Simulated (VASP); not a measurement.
# Ge (Fd-3m) in VASP: notebook

Runs on Ge. Level: r2SCAN. Tasks: relaxation of cell and atoms.

All numbers are computed with VASP 6.6.1; they aren't measurements. Logs are shortened: lines on timing, memory, paths and dates and some standing lists are left out, and cuts for length are marked.

## (1) The cell of the first run

It takes space group Fd-3m (No. 227, cubic). Conventional cell: a = 5.660 Å, b = 5.660 Å, c = 5.660 Å, α = 90.00°, β = 90.00°, γ = 90.00°. Within 3.2 Å of Ge (site symmetry -43m) lie 4 Ge at 2.45 Å.

## (2) Relaxation of cell and atoms, r2SCAN

POSCAR

```
Ge
1.0
    0.0000000000      2.8300000000      2.8300000000
    2.8300000000      0.0000000000      2.8300000000
    2.8300000000      2.8300000000      0.0000000000
Ge
2
Direct
    0.0000000000      0.0000000000      0.0000000000
    0.2500000000      0.2500000000      0.2500000000
```

INCAR.step1

```
PREC = Accurate
ENCUT = 600
ISMEAR = 1
SIGMA = 0.05
LREAL = False
LASPH = True
NELM = 80
GGA = PE
ALGO = Normal
EDIFF = 1E-4
LWAVE = True
LCHARG = False
```

INCAR.step2

```
PREC = Accurate
ENCUT = 600
EDIFF = 1E-6
ISMEAR = 1
SIGMA = 0.05
LREAL = False
LASPH = True
NELM = 80
ALGO = Normal
ISIF = 3
LWAVE = False
LCHARG = False
METAGGA = R2SCAN
LMIXTAU = True
IBRION = 2
NSW = 60
EDIFFG = -0.01
ISTART = 1
```

KPOINTS

```
Automatic mesh
0
Gamma
  6 6 6
```

Potentials or basis: VASP PAW PBE potentials, release 64 (Ge_d).

Run with:

```bash
cat potpaw_PBE.64/Ge_d/POTCAR > POTCAR
cp INCAR.step1 INCAR
mpirun -np 1 vasp_std > vasp.out
cp INCAR.step2 INCAR
mpirun -np 1 vasp_std > vasp.out
```

OUTCAR:

```text
PREC = Accurate
   ENCUT = 600
   EDIFF = 1E-6
   ISMEAR = 1
   LREAL = False
   LASPH = True
   NELM = 80
   ISIF = 3
   METAGGA = R2SCAN
   IBRION = 2
   NSW = 60
   EDIFFG = -0.01
   ISTART = 1

 ion  position               nearest neighbor table
   1  0.000  0.000  0.000-   2 2.45   2 2.45   2 2.45   2 2.45
   2  0.250  0.250  0.250-   1 2.45   1 2.45   1 2.45   1 2.45

  LATTYP: Found a face centered cubic cell.
 ALAT       =     5.6600000000

  Lattice vectors:

 A1 = (   0.0000000000,   2.8300000000,   2.8300000000)
 A2 = (   2.8300000000,   0.0000000000,   2.8300000000)
 A3 = (   2.8300000000,   2.8300000000,   0.0000000000)

Analysis of symmetry for initial positions (statically):
=====================================================================
 Subroutine PRICEL returns:
 Original cell was already a primitive cell.

 Routine SETGRP: Setting up the symmetry group for a
 face centered cubic supercell.

 Subroutine GETGRP returns: Found 48 space group operations
 (whereof 24 operations were pure point group operations)
 out of a pool of 48 trial point group operations.

The static configuration has the point symmetry T_d .
 The point group associated with its full space group is O_h .

Analysis of symmetry for dynamics (positions and initial velocities):
=====================================================================
 Subroutine PRICEL returns:
 Original cell was already a primitive cell.

 Routine SETGRP: Setting up the symmetry group for a
 face centered cubic supercell.

 Subroutine GETGRP returns: Found 48 space group operations
 (whereof 24 operations were pure point group operations)
 out of a pool of 48 trial point group operations.

The dynamic configuration has the point symmetry T_d .
 The point group associated with its full space group is O_h .

 Subroutine INISYM returns: Found 48 space group operations
 (whereof 24 operations are pure point group operations),
 and found     1 'primitive' translations

----------------------------------------------------------------------------------------

                                     Primitive cell

  volume of cell :      45.3304

  direct lattice vectors                    reciprocal lattice vectors
     0.000000000  2.830000000  2.830000000    -0.176678445  0.176678445  0.176678445
     2.830000000  0.000000000  2.830000000     0.176678445 -0.176678445  0.176678445
     2.830000000  2.830000000  0.000000000     0.176678445  0.176678445 -0.176678445

  length of vectors
     4.002224382  4.002224382  4.002224382     0.306016044  0.306016044  0.306016044

  position of ions in fractional coordinates (direct lattice)
     0.000000000  0.000000000  0.000000000
     0.250000000  0.250000000  0.250000000

  ion indices of the primitive-cell ions
   primitive index   ion index
                 1           1
                 2           2

----------------------------------------------------------------------------------------

 KPOINTS: Automatic mesh

Automatic generation of k-mesh.
 Grid dimensions read from file:
 generate k-points for:    6    6    6

 Generating k-lattice:

  Cartesian coordinates                     Fractional coordinates (reciprocal lattice)
    -0.029446408  0.029446408  0.029446408     0.166666667  0.000000000  0.000000000
     0.029446408 -0.029446408  0.029446408     0.000000000  0.166666667  0.000000000
     0.029446408  0.029446408 -0.029446408     0.000000000  0.000000000  0.166666667

  Length of vectors
     0.051002674  0.051002674  0.051002674

  Shift w.r.t. Gamma in fractional coordinates (k-lattice)
     0.000000000  0.000000000  0.000000000

 Subroutine IBZKPT returns following result:
 ===========================================

 Found     16 irreducible k-points:

 Following reciprocal coordinates:
            Coordinates               Weight
  0.000000  0.000000  0.000000      1.000000
  0.166667  0.000000  0.000000      8.000000
  0.333333  0.000000  0.000000      8.000000
  0.500000  0.000000  0.000000      4.000000
  0.166667  0.166667  0.000000      6.000000
  0.333333  0.166667  0.000000     24.000000
[... 8 lines left out ...]
 -0.333333  0.333333  0.166667     24.000000
 -0.333333  0.500000  0.166667     12.000000
   k-points           NKPTS =     16   k-points in BZ     NKDIM =     16   number of bands    NBANDS=     18
   number of dos      NEDOS =    301   number of ions     NIONS =      2
   total plane-waves  NPLWV =  32768
   dimension x,y,z NGX =    32 NGY =   32 NGZ =   32
   dimension x,y,z NGXF=    64 NGYF=   64 NGZF=   64
   ions per type =               2
   NGX,Y,Z   is equivalent  to a cutoff of  13.29, 13.29, 13.29 a.u.
   NGXF,Y,Z  is equivalent  to a cutoff of  26.58, 26.58, 26.58 a.u.
 SYSTEM =  unknown system
   PREC   = accura    normal or accurate (medium, high low for compatibility)
   ISTART =      1    job   : 0-new  1-cont  2-samecut
   ICHARG =      0    charge: 1-file 2-atom 10-const
   ISPIN  =      1    spin polarized calculation?
   LNONCOLLINEAR =      F non collinear calculations
   LSORBIT =      F    spin-orbit coupling
   LASPH  =      T    aspherical Exc in radial PAW
   ENCUT  =  600.0 eV  44.10 Ry    6.64 a.u.   7.99  7.99  7.99*2*pi/ulx,y,z
   NELM   =     80;   NELMIN=  2; NELMDL=  0     # of ELM steps
   EDIFF  = 0.1E-05   stopping-criterion for ELM
   LREAL  =      F    real-space projection
   EDIFFG = -.1E-01   stopping-criterion for IOM
   NSW    =     60    number of steps for IOM
   IBRION =      2    ionic relax: 0-MD 1-quasi-New 2-CG
   NFREE  =      1    steps in history (QN), initial steepest desc. (CG)
   ISIF   =      3    stress and relaxation
   ISYM   =      2    0-nonsym 1-usesym 2-fastsym
   POTIM  = 0.5000    time-step for ionic-motion
   TEBEG  =    0.0;   TEEND  =   0.0 temperature during run
   PSTRESS=    0.0 pullay stress
   NELECT =      28.0000    total number of electrons
   NUPDOWN=      -1.0000    fix difference up-down
   EMIN   =  10.00;   EMAX   =-10.00  energy-range for DOS
   EFERMI =   0.00;   METHOD = LEGACY
   ISMEAR =     1;   SIGMA  =   0.05  broadening in eV -4-tet -1-fermi 0-gaus
   EFERMI_NEDOS =   21; number of points for ismear=-14 and -15
   IALGO  =     38    algorithm
   IMIX   =      4    mixing-type and parameters
     AMIX     =   0.40;   BMIX     =  1.00
     AMIX_MAG =   1.60;   BMIX_MAG =  1.00
  volume/ion in A,a.u.               =      22.67       152.95
  Fermi-wavevector in a.u.,A,eV,Ry     =   1.394219  2.634692 26.447648  1.943847
  Thomas-Fermi vector in A             =   2.517790
   LORBIT       =      0    0 simple, 1 ext, 2 COOP (PROOUT), +10 PAW based schemes
   METAGGA = R2SCAN    functional components
   LHFCALC =     F    Hartree Fock is set to
   AEXX    =    0.0000 exact exchange contribution
   IVDW    =     0    specifies the selected vdW correction
   LEPSILON=     F    determine dielectric tensor
   LRPA    =     F    only Hartree local field effects (RPA)
 conjugate gradient relaxation of ions
 non-spin polarized calculation
 Methfessel and Paxton  Order N= 1 SIGMA  =   0.05
  energy-cutoff  :      600.00
  volume of cell :       45.33
 maximum number of plane-waves:      1527
   NGX = 15   NGY = 15   NGZ = 15

--------------------------------------- Ionic step        1  -------------------------------------------

 number of electron      28.0000014 magnetization

 Free energy of the ion-electron system (eV)
  ---------------------------------------------------
  ext. energy  EPLUGINS =         0.00000000
  ---------------------------------------------------
  free energy    TOTEN  =       -27.70592736 eV

  energy without entropy =      -27.70596762  energy(sigma->0) =      -27.70594078

------------------------ aborting loop because EDIFF is reached ----------------------------------------

  FORCE on cell =-STRESS in cart. coord.  units (eV):
  Direction    XX          YY          ZZ          XY          YZ          ZX
  --------------------------------------------------------------------------------------
  -------------------------------------------------------------------------------------
  Total        0.1667212      0.1667212      0.1667212      0.0000000     -0.0000000      0.0000000
  in kB        5.8926685      5.8926685      5.8926685      0.0000000     -0.0000000      0.0000000
  external PRESSURE =       5.8926685 kB  Pullay stress =       0.0000000 kB

 VOLUME and BASIS-vectors are now :
 -----------------------------------------------------------------------------
  energy-cutoff  :      600.00
  volume of cell :       45.33
      direct lattice vectors                 reciprocal lattice vectors
     0.000000000  2.830000000  2.830000000    -0.176678445  0.176678445  0.176678445
     2.830000000  0.000000000  2.830000000     0.176678445 -0.176678445  0.176678445
     2.830000000  2.830000000  0.000000000     0.176678445  0.176678445 -0.176678445
[... 37 lines left out ...]
 POSITION                                       TOTAL-FORCE (eV/Angst)
 -----------------------------------------------------------------------------------
      0.00000      0.00000      0.00000        -0.000000     -0.000000     -0.000000
      1.42069      1.42069      1.42069         0.000000      0.000000      0.000000
 -----------------------------------------------------------------------------------
    total drift:                               -0.000000      0.000000      0.000000

  FREE ENERGIE OF THE ION-ELECTRON SYSTEM (eV)
  ---------------------------------------------------
  free  energy   TOTEN  =       -27.7062956046 eV

  energy  without entropy=      -27.7063358680  energy(sigma->0) =      -27.70630903

--------------------------------------- Ionic step        3  -------------------------------------------

 number of electron      28.0000019 magnetization

 Free energy of the ion-electron system (eV)
  ---------------------------------------------------
  ext. energy  EPLUGINS =         0.00000000
  ---------------------------------------------------
  free energy    TOTEN  =       -27.70650810 eV

  energy without entropy =      -27.70654836  energy(sigma->0) =      -27.70652152

 E-fermi :   4.7684     XC(G=0): -10.7709

 val. band max:        4.7263426344   @ k =   0.0000   0.0000   0.0000
 cond. band min:       5.0518761017   @ k =   0.0000   0.0000   0.0000
 fundamental gap:      0.3255334673
 Fermi energy:         4.7683945527

 k-point     1 :       0.0000    0.0000    0.0000
  band No.  band energies     occupation
      1     -20.7556      2.00000
      2     -20.7556      2.00000
      3     -20.7556      2.00000
      4     -20.7169      2.00000
      5     -20.7169      2.00000
      6     -20.5040      2.00000
[... 10 lines left out ...]
     17       7.4348      0.00000
     18       7.4348      0.00000
[... 335 lines left out ...]
 POSITION                                       TOTAL-FORCE (eV/Angst)
 -----------------------------------------------------------------------------------
      0.00000      0.00000      0.00000        -0.000000     -0.000000     -0.000000
      1.41840      1.41840      1.41840         0.000000      0.000000      0.000000
 -----------------------------------------------------------------------------------
    total drift:                               -0.000000      0.000000      0.000000

  FREE ENERGIE OF THE ION-ELECTRON SYSTEM (eV)
  ---------------------------------------------------
  free  energy   TOTEN  =       -27.7065080957 eV

  energy  without entropy=      -27.7065483592  energy(sigma->0) =      -27.70652152

 reached required accuracy - stopping structural energy minimisation
```

Run time: 1.8 min. Hardware: 1 thread of Intel Xeon 8481C, shared host; peak memory 0.2 GiB.

What came out:

* Free energy: -27.7065 eV
* Relaxed volume: 22.83 Å³/atom
* Relaxed cell: a = 4.012 Å, b = 4.012 Å, c = 4.012 Å, α = 60.00°, β = 60.00°, γ = 60.00°
* Space group after relaxing (to 0.1 Å): Fd-3m (No. 227)
* Energy gained by relaxing: 0.3 meV/atom
* Ionic steps: 3
* Pressure after relaxing: 0.0 GPa
* Band gap on the k mesh: 0.33 eV

Step by step:
```
step  energy change (eV)  largest force (eV/Å)  pressure (GPa)  volume (Å³)
   1              0.0000                0.0000            0.59        45.33
   2             -0.0004                0.0000           -0.26        45.88
   3             -0.0006                0.0000            0.01        45.66
```

Final structure:
```
Ge
1.0
     0.00000    2.83681    2.83681
     2.83681    0.00000    2.83681
     2.83681    2.83681    0.00000
Ge
2
Direct
  0.00000 0.00000 0.00000
  0.25000 0.25000 0.25000
```

Caveat: the PAW data sets were made with another functional, which shifts forces and pressure a little.

## (3) Relaxation of cell and atoms, r2SCAN, target pressure 20 GPa, at which the enthalpy is minimised

POSCAR is that of step 2.

INCAR.step1

```
SYSTEM = Ge
PREC     = Accurate       ! precision mode
ENCUT    = 600            ! plane-wave cutoff, eV
ISMEAR   = 1              ! smearing method
SIGMA    = 0.05           ! smearing width, eV
LREAL    = .False.        ! projectors in reciprocal space
LASPH    = .True.         ! aspherical terms in the spheres
NELM     = 80             ! most SCF steps
GGA      = PE             ! functional
ALGO     = Normal         ! electronic algorithm
EDIFF    = 1E-4           ! SCF threshold, eV
LWAVE    = .True.         ! write WAVECAR
LCHARG   = .False.        ! write CHGCAR
```

INCAR.step2

```
SYSTEM = Ge
PREC     = Accurate       ! precision mode
ENCUT    = 600            ! plane-wave cutoff, eV
EDIFF    = 1E-7           ! SCF threshold, eV
ISMEAR   = 1              ! smearing method
SIGMA    = 0.05           ! smearing width, eV
LREAL    = .False.        ! projectors in reciprocal space
LASPH    = .True.         ! aspherical terms in the spheres
NELM     = 80             ! most SCF steps
ALGO     = Normal         ! electronic algorithm
ISIF     = 3              ! what is computed and relaxed
LWAVE    = .False.        ! write WAVECAR
LCHARG   = .False.        ! write CHGCAR
METAGGA  = R2SCAN         ! meta-GGA
LMIXTAU  = .True.       
IBRION   = 2              ! ionic algorithm
NSW      = 60             ! ionic steps
EDIFFG   = -0.01          ! ionic threshold
PSTRESS  = 200.0        
ISTART   = 1
```

KPOINTS

```
Automatic mesh
0
Gamma
  6 6 6
  0 0 0
```

Potentials or basis: VASP PAW PBE potentials, release 64 (Ge_d).

Run with:

```bash
cat potpaw_PBE.64/Ge_d/POTCAR > POTCAR
cp INCAR.step1 INCAR
mpirun -np 1 vasp_std > vasp.out
cp INCAR.step2 INCAR
mpirun -np 1 vasp_std > vasp.out
```

Run time: 4.1 min. Hardware: 1 thread of Intel Xeon 8481C, shared host; peak memory 0.2 GiB.

The run converged. Its results:

- Free energy: -27.3056 eV
- Relaxed volume: 19.04 Å³/atom
- Relaxed cell: a = 3.776 Å, b = 3.776 Å, c = 3.776 Å, α = 60.00°, β = 60.00°, γ = 60.00°
- Space group after relaxing (to 0.1 Å): Fd-3m (No. 227)
- Energy change on relaxing (the run minimises the enthalpy): +200.2 meV/atom
- Ionic steps: 5
- Pressure after relaxing: 20.0 GPa
- Band gap on the k mesh: 0.61 eV (least direct gap 2.17 eV)

The path:
| step | energy change (eV) | largest force (eV/Å) | pressure (GPa) | volume (Å³) |
| --- | --- | --- | --- | --- |
| 1 | 0.0000 | 0.0000 | 0.56 | 45.33 |
| 2 | 2.8393 | 0.0000 | 83.62 | 29.58 |
| 3 | 0.3437 | 0.0000 | 18.24 | 38.55 |
| 4 | 0.3836 | 0.0000 | 19.49 | 38.21 |
| 5 | 0.4003 | 0.0000 | 20.03 | 38.08 |

Final structure:
```cif
data_structure
_symmetry_space_group_name_H-M 'P 1'
_symmetry_Int_Tables_number 1
_cell_length_a 3.7762
_cell_length_b 3.7762
_cell_length_c 3.7762
_cell_angle_alpha 60.000
_cell_angle_beta 60.000
_cell_angle_gamma 60.000
_cell_volume 38.08
loop_
_atom_site_label
_atom_site_type_symbol
_atom_site_fract_x
_atom_site_fract_y
_atom_site_fract_z
_atom_site_occupancy
Ge1 Ge 0.00000 0.00000 0.00000 1
Ge2 Ge 0.25000 0.25000 0.25000 1
```

Levels at points of the mesh, in eV from the valence-band top:
| k point | band 12 | band 13 | band 14 | band 15 | band 16 | band 17 |
| --- | --- | --- | --- | --- | --- | --- |
| (0.00, 0.00, 0.00) | 0.00 | 0.00 | 0.00 | 2.17 | 2.74 | 2.74 |
| (0.50, 0.00, 0.00) | -8.87 | -1.80 | -1.80 | 1.07 | 4.03 | 4.03 |
| (0.50, 0.50, 0.00) | -10.00 | -3.93 | -3.93 | 0.70 | 0.70 | 11.67 |

Caveat: the cell is relaxed towards a set pressure, so the run minimises the enthalpy, not the energy; the volume moved by over 15 % at a fixed basis, so the end points are rough; the PAW data sets were made with another functional, which shifts forces and pressure a little. A k mesh can miss the band edges.

## (4) Relaxation of cell and atoms, r2SCAN, target pressure 40 GPa, at which the enthalpy is minimised

POSCAR is that of step 3.

INCAR.step1

```
SYSTEM = Ge
PREC = Accurate
ENCUT = 600
ISMEAR = 1
SIGMA = 0.05
LREAL = .False.
LASPH = .True.
NELM = 100
GGA = PE
ALGO = Normal
EDIFF = 1E-4
LWAVE = .True.
LCHARG = .False.
```

INCAR.step2

```
SYSTEM = Ge
PREC = Accurate
ENCUT = 600
EDIFF = 1E-7
ISMEAR = 1
SIGMA = 0.05
LREAL = .False.
LASPH = .True.
NELM = 100
ALGO = Normal
ISIF = 3
LWAVE = .False.
LCHARG = .False.
METAGGA = R2SCAN
LMIXTAU = .True.
IBRION = 2
NSW = 60
EDIFFG = -0.01
PSTRESS = 400.0
ISTART = 1
```

KPOINTS

```
regular mesh
0
Gamma
  6 6 6
  0 0 0
```

Run with:

```bash
cat potpaw_PBE.64/Ge_d/POTCAR > POTCAR
cp INCAR.step1 INCAR
mpirun -np 1 vasp_std > vasp.out
cp INCAR.step2 INCAR
mpirun -np 1 vasp_std > vasp.out
```

Run time: 10 min. Hardware: 1 thread of Intel Xeon 8481C, shared host; peak memory 0.21 GiB.

It converged, with:

```
Free energy                                                : -26.6152 eV
Relaxed volume                                             : 17.14 Å³/atom
Relaxed cell                                               : a = 3.647 Å, b = 3.647 Å, c = 3.647 Å, α = 60.00°, β = 60.00°, γ = 60.00°
Space group after relaxing (to 0.1 Å)                      : Fd-3m (No. 227)
Energy change on relaxing (the run minimises the enthalpy) : +545.4 meV/atom
Ionic steps                                                : 17
Pressure after relaxing                                    : 40.0 GPa
Band gap on the k mesh                                     : 0.41 eV (least direct gap 2.72 eV)
```

Step by step:
```tsv
step	energy change (eV)	largest force (eV/Å)	pressure (GPa)	volume (Å³)
1	0.0000	0.0000	0.56	45.33
2	20.9814	0.0000	567.16	17.70
3	0.6531	0.0000	27.82	36.37
4	0.8528	0.0000	33.51	35.33
5	1.0992	0.0000	40.10	34.25
6	1.0495	0.0000	38.90	34.45
7	1.0521	0.0000	38.96	34.44
8	1.0600	0.0000	39.18	34.41
9	1.0602	0.0000	39.21	34.41
10	1.0605	0.0000	39.26	34.41
11	1.0613	0.0000	39.24	34.41
12	1.0627	0.0000	39.25	34.40
13	1.0657	0.0000	39.33	34.39
14	1.0715	0.0000	39.49	34.36
15	1.0834	0.0000	39.80	34.32
16	1.1072	0.0000	40.43	34.22
17	1.0908	0.0000	40.00	34.29
```

Final structure:
```yaml
crystal:
  lattice:
    - [0.00000, 2.57849, 2.57849]
    - [2.57849, 0.00000, 2.57849]
    - [2.57849, 2.57849, 0.00000]
  atoms:
    - { symbol: Ge, position: [0.00000, 0.00000, 0.00000] }
    - { symbol: Ge, position: [0.25000, 0.25000, 0.25000] }
```

Levels at points of the mesh, in eV from the valence-band top:
```csv
k point,band 10,band 11,band 12,band 13,band 14,band 15,band 16,band 17,band 18
"(0.00, 0.00, 0.00)",-25.62,-15.89,0.00,0.00,0.00,2.72,2.72,2.72,3.31
"(0.50, 0.00, 0.00)",-25.59,-12.87,-9.63,-2.02,-2.02,1.49,4.00,4.00,7.67
"(0.50, 0.50, 0.00)",-25.56,-10.58,-10.58,-4.43,-4.43,0.46,0.46,12.66,12.66
```

Caveat: the cell is relaxed towards a set pressure, so the run minimises the enthalpy, not the energy; the volume moved by over 15 % at a fixed basis, so the end points are rough; the PAW data sets were made with another functional, which shifts forces and pressure a little. A k mesh can miss the band edges.

(Continued in part 2 of 2.)
